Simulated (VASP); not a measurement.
Pb:

```
CELL_PARAMETERS angstrom
3.48000 0.00000 0.00000
-1.74000 3.01377 0.00000
0.00000 0.00000 5.59000
ATOMIC_POSITIONS crystal
Pb 0.33333 0.66667 0.25000
Pb 0.66667 0.33333 0.75000
```

This isn't the form of Pb at room conditions, which is fcc.

```yaml
Program: VASP 6.6.1
Task: relaxation of cell and atoms
Functional: PBEsol
Potentials_or_basis: VASP PAW PBE potentials, release 64 (Pb_d)
Cutoff: 500 eV
k_mesh: 12 × 12 × 6
Occupations: fermi-dirac, width 0.08 eV
Spin: no spin polarisation
```

At the start: pressure 0.8 GPa; volume 29.31 Å³/atom.

Task: How do energy, volume and symmetry change on relaxing?

Result: Over 10 steps the energy falls by 3.6 meV/atom and the volume is 29.78 Å³/atom (+1.6 %); space group P6_3/mmc (No. 194, to 0.1 Å) before and after.

Step by step:
```csv
step,energy change (eV),largest force (eV/Å),pressure (GPa),volume (Å³)
1,0.0000,0.0000,0.77,58.63
2,-0.0060,0.0000,-0.22,59.83
3,-0.0060,0.0000,-0.31,59.94
4,-0.0072,0.0000,-0.08,59.65
5,-0.0072,0.0000,-0.01,59.58
6,-0.0072,0.0000,-0.01,59.58
7,-0.0072,0.0000,-0.02,59.59
8,-0.0072,0.0000,-0.01,59.57
9,-0.0072,0.0000,-0.01,59.57
10,-0.0072,0.0000,0.00,59.56
```

Final structure:
```yaml
crystal:
  lattice:
    - [3.46872, 0.00000, 0.00000]
    - [-1.73436, 3.00400, 0.00000]
    - [0.00000, 0.00000, 5.71612]
  atoms:
    - { symbol: Pb, position: [0.33333, 0.66667, 0.25000] }
    - { symbol: Pb, position: [0.66667, 0.33333, 0.75000] }
```

Caveat: the PAW data sets were made with another functional, which shifts forces and pressure a little.

Cost: the PBEsol cell relaxation behind this (2 atoms in its input) took 8.4 min (wall time) on one MPI rank of Intel Xeon (Emerald Rapids). The command was `mpirun -np 1 vasp_std > vasp.out`. The host was shared with other jobs.
